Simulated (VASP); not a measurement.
Here is a VASP 6.6.1 calculation.

INCAR

```
SYSTEM = Si2Mo
  PREC = Accurate
  ENCUT = 520
  EDIFF = 1E-8
  ISMEAR = -1
  SIGMA = 0.03
  LREAL = .FALSE.
  LASPH = .TRUE.
  NELM = 80
  ALGO = Normal
  ISIF = 2
  LWAVE = .FALSE.
  LCHARG = .FALSE.
  GGA = PE
  LEFG = .TRUE.
  ISYM = 0
  NBANDS = 18
```

File KPOINTS:

```
Automatic mesh
0
G
  12 12 16
  0 0 0
```

Contents of POSCAR:

```
Si2Mo
1.0
   -1.6053156537      1.6053156537      3.9435582355
    1.6053156537     -1.6053156537      3.9435582355
    1.6053156537      1.6053156537     -3.9435582355
Si Mo
2 1
Direct
    0.3330000000      0.3330000000      0.0000000000
    0.6670000000      0.6670000000      0.0000000000
    0.0000000000      0.0000000000      0.0000000000
```

Potentials or basis: VASP PAW PBE potentials, release 64 (Si, Mo_sv).

Command:

```console
$ cat potpaw_PBE.64/Si/POTCAR potpaw_PBE.64/Mo_sv/POTCAR > POTCAR
$ mpirun -np 1 vasp_std > vasp.out
```

Task: Estimate the pressure.

Result: 0.3 GPa.

Task: Estimate the band gap on the k mesh.

Result: Zero (bands 11 and 12 overlap by 1.00 eV).

Task: What does it give for the largest force?

Result: 0.295 eV/Å.

Forces on the atoms (eV/Å):
```
Si   0.001  0.001  0.295
Si  -0.001 -0.001 -0.295
Mo   0.000  0.000  0.000
```

Caveat: without QUAD_EFG the Cq values of the log hold for a quadrupole moment of 1 mb, not for the nuclei.

Cost: the VASP run behind this (3 atoms in its input) took 18 min on one MPI rank of virtual AMD Turin. The host was shared with other jobs.
